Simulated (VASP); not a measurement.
Cs:

```xyz
1
Lattice="-3.1285 3.1285 3.1285 3.1285 -3.1285 3.1285 3.1285 3.1285 -3.1285" Properties=species:S:1:pos:R:3 pbc="T T T"
Cs    0.0000    0.0000    0.0000
```

```yaml
Program: VASP 6.6.1
Task: relaxation of cell and atoms
Functional: PBE
Dispersion: D3(BJ)
Potentials_or_basis: VASP PAW PBE potentials, release 64 (Cs_sv)
Cutoff: 500 eV
k_mesh: 10 × 10 × 10
Occupations: gaussian, width 0.1 eV
Spin: no spin polarisation
```

At the start: pressure -0.2 GPa; volume 122.48 Å³/atom.

Task: How do energy, volume and symmetry change on relaxing?

Result: Over 4 steps the energy falls by 8.3 meV/atom and the volume is 109.61 Å³/atom (-10.5 %); space group Im-3m (No. 229, to 0.1 Å) before and after.

Step by step:
```tsv
step	energy change (eV)	largest force (eV/Å)	pressure (GPa)	volume (Å³)
1	0.0000	0.0000	-0.20	122.48
2	-0.0030	0.0000	-0.16	119.84
3	-0.0080	0.0000	-0.04	112.15
4	-0.0083	0.0000	0.00	109.61
```

Final structure:
```xyz
1
Lattice="-3.0149 3.0149 3.0149 3.0149 -3.0149 3.0149 3.0149 3.0149 -3.0149" Properties=species:S:1:pos:R:3 pbc="T T T"
Cs    3.0149    3.0149    3.0149
```

The PBE+D3(BJ) cell relaxation behind this took 1.8 min of wall time on one MPI rank of Intel Xeon 8481C. Command: `mpirun -np 1 vasp_std > vasp.out`. The host was shared, so the time is rough.
